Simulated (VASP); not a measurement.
Here is a VASP 6.6.1 calculation.

INCAR

```
SYSTEM = Ti
PREC = Accurate
ENCUT = 520
EDIFF = 1E-6
ISMEAR = 0
SIGMA = 0.1
LREAL = .False.
LASPH = .True.
NELM = 80
ALGO = Normal
ISIF = 2
LWAVE = .False.
LCHARG = .False.
LDIPOL = .True.
IDIPOL = 3
DIPOL = 0.5 0.5 0.500
GGA = PS
IBRION = 2
NSW = 80
EDIFFG = -0.02
```

Contents of KPOINTS:

```
regular mesh
0
Gamma
  12 12 1
  0 0 0
```

The input POSCAR:

```
Ti
1.0
    2.9004758374      0.0000000000      0.0000000000
   -1.4502379187      2.5118857582      0.0000000000
    0.0000000000      0.0000000000     24.1818425069
Ti
5
Direct
    0.3333333333      0.6666666667      0.3101500640
    0.6666666667      0.3333333333      0.4050750320
    0.3333333333      0.6666666667      0.5000000000
    0.6666666667      0.3333333333      0.5949249680
    0.3333333333      0.6666666667      0.6898499360
```

Potentials or basis: VASP PAW PBE potentials, release 64 (Ti_sv).

Command:

```console
$ cat potpaw_PBE.64/Ti_sv/POTCAR > POTCAR
$ mpirun -np 1 vasp_std > vasp.out
```

(1) Estimate the band gap on the k mesh.

(2) Estimate the energy gained by relaxing.

Answers

(1) zero (bands 30 and 31 overlap by 1.02 eV).

(2) 23.7 meV/atom.

The PBEsol relaxation behind this (5 atoms in its input) took 9.4 min of wall time on one MPI rank of Intel Xeon Platinum 8488C (Sapphire Rapids). The host was shared, so the time is rough.
